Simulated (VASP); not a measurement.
Input of a VASP 6.6.1 run:

Contents of INCAR:

```
PREC = Accurate ; ENCUT = 500
EDIFF = 1E-6 ; ISMEAR = 0
SIGMA = 0.01 ; LREAL = False
LASPH = True ; NELM = 120
ALGO = Normal ; ISIF = 2
LWAVE = False ; LCHARG = False
NBANDS = 12 ; GGA_COMPAT = False
```

Contents of KPOINTS:

```
regular mesh
0
Gamma
  4 4 4
```

Contents of POSCAR:

```
AsP
1.0
    1.8426320000      1.0638440000      3.3262750000
   -1.8426320000      1.0638440000      3.3262750000
    0.0000000000     -2.1276880000      3.3262750000
P As
1 1
Direct
    0.7725230000      0.7725230000      0.7725230000
    0.2274770000      0.2274770000      0.2274770000
```

Potentials or basis: VASP PAW LDA potentials, release 64 (P, As).

Command:

```sh
$ cat potpaw_LDA.64/P/POTCAR potpaw_LDA.64/As/POTCAR > POTCAR
$ mpirun -np 1 vasp_std > vasp.out
```

**Question.** Predict the band gap on the k mesh.

**Answer.** 0.12 eV, direct.

**Question.** What does it give for the pressure?

**Answer.** -4.5 GPa.

**Question.** What does it give for the largest force?

**Answer.** 0.470 eV/Å.

Forces on the atoms (eV/Å):
```
P    0.000  0.000  0.470
As   0.000  0.000 -0.470
```

Caveat: the k points lie up to 0.52 Å⁻¹ apart. A k mesh can miss the band edges.

Cost: the LDA single point behind this (2 atoms in its input) took 3.1 s of wall time on one MPI rank of Intel Xeon 6975P-C (Granite Rapids). The host was shared, so the time is rough.
